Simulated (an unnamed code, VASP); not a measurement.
# Two plane-wave programs on Cd

File POSCAR:

```
Cd
1.0
    2.9584748202      0.0000000000      0.0000000000
   -1.4792374101      2.5621143508      0.0000000000
    0.0000000000      0.0000000000      5.8859279300
Cd
2
Direct
    0.3333333300      0.6666666700      0.2500000000
    0.6666666700      0.3333333300      0.7500000000
```

The input INCAR.step1:

```
PREC     = Accurate       # precision mode
ENCUT    = 550            # plane-wave cutoff, eV
ISMEAR   = 0              # smearing method
SIGMA    = 0.1            # smearing width, eV
LREAL    = False          # projectors in reciprocal space
LASPH    = True           # aspherical terms in the spheres
NELM     = 120            # most SCF steps
NBANDS   = 19             # bands
GGA      = PE             # functional
ALGO     = Normal         # electronic algorithm
EDIFF    = 1E-5           # SCF threshold, eV
LWAVE    = True           # write WAVECAR
LCHARG   = False          # write CHGCAR
GGA_COMPAT= False
```

The input INCAR.step2:

```
PREC     = Accurate       # precision mode
ENCUT    = 550            # plane-wave cutoff, eV
EDIFF    = 1E-6           # SCF threshold, eV
ISMEAR   = 0              # smearing method
SIGMA    = 0.1            # smearing width, eV
LREAL    = False          # projectors in reciprocal space
LASPH    = True           # aspherical terms in the spheres
NELM     = 120            # most SCF steps
ALGO     = Normal         # electronic algorithm
ISIF     = 2              # what is computed and relaxed
LWAVE    = False          # write WAVECAR
LCHARG   = True           # write CHGCAR
METAGGA  = R2SCAN         # meta-GGA
LMIXTAU  = True         
LELF     = True           # ELF
LVHAR    = True         
NBANDS   = 19             # bands
ISTART   = 1            
GGA_COMPAT= False
```

KPOINTS

```
regular mesh
0
Gamma
  9 9 4
```

Input for the unnamed code:

```yaml
crystal:
  lattice:
    - [2.9584748202, 0.0, 0.0]
    - [-1.4792374101, 2.5621143508, 0.0]
    - [0.0, 0.0, 5.88592793]
  atoms:
    - { symbol: Cd, position: [0.33333333, 0.66666667, 0.25] }
    - { symbol: Cd, position: [0.66666667, 0.33333333, 0.75] }
basis:
  ecutwfc: 500
kpoints:
  mp_grid: { grid: [9, 9, 4] }
hamiltonian:
  xc: r2scan
scf:
  occupations: { method: gaussian, width: 0.1 }
output:
  forces: true
  stress: true
  eigenvalues: true
```

Alike in both runs: task single point; functional r2SCAN; k mesh 9 × 9 × 4; occupations gaussian, width 0.1 eV; no spin polarisation.

|  | VASP | unnamed code |
| --- | --- | --- |
| version | VASP 6.6.1 | unnamed code |
| potentials or method | VASP PAW PBE potentials, release 64 (Cd) | scalar-relativistic, plane waves, PAW |
| plane-wave cutoff (eV) | 550 | 500 |
| valence electrons in the cell | 24 | 40 |

|  | VASP | unnamed code | unnamed code less VASP |
| --- | --- | --- | --- |
| gap on the k mesh at the Fermi level (eV) | none | none | - |
| pressure (GPa) | -0.1 | -0.4 | -0.30 |
| traceless stress, the component that is largest in VASP (GPa) | 2.01 | 2.18 | +0.165 |

VASP's potentials were made for PBE, not for r2SCAN. A gap of «none» marks a metal or a gap that the smearing closes. VASP's potentials hold 24 valence electrons a cell and the unnamed code's 40, so a difference there can come from the potentials and not from the codes.
